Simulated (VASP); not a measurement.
Input of a VASP 6.6.1 run:

INCAR

```
  PREC = Accurate
  ENCUT = 500
  EDIFF = 1E-6
  ISMEAR = 0
  SIGMA = 0.02
  LREAL = False
  LASPH = True
  NELM = 120
  ALGO = Normal
  ISIF = 2
  LWAVE = False
  LCHARG = False
  GGA = PE
  NBANDS = 17
  GGA_COMPAT = False
```

KPOINTS

```
Automatic mesh
0
Gamma
  10 10 10
```

Contents of POSCAR:

```
PbS
1.0
    0.0000000000      3.0344685889      3.0344685889
    3.0344685889      0.0000000000      3.0344685889
    3.0344685889      3.0344685889      0.0000000000
Pb S
1 1
Direct
    0.0000000000      0.0000000000      0.0000000000
    0.5000000000      0.5000000000      0.5000000000
```

Potentials or basis: VASP PAW PBE potentials, release 64 (Pb_d, S).

The run is started by

```sh
$ cat potpaw_PBE.64/Pb_d/POTCAR potpaw_PBE.64/S/POTCAR > POTCAR
$ mpirun -np 1 vasp_std > vasp.out
```

Predict the pressure.

-1.5 GPa.

Predict the band gap on the k mesh.

0.59 eV.

Caveat: spin-orbit coupling is left out, which moves the levels of the heavy elements. A k mesh can miss the band edges.

Run time: the PBE single point behind this (2 atoms in its input) took 26 s (wall time) on one MPI rank of Intel Xeon 8481C. The host was shared, so the time is rough.
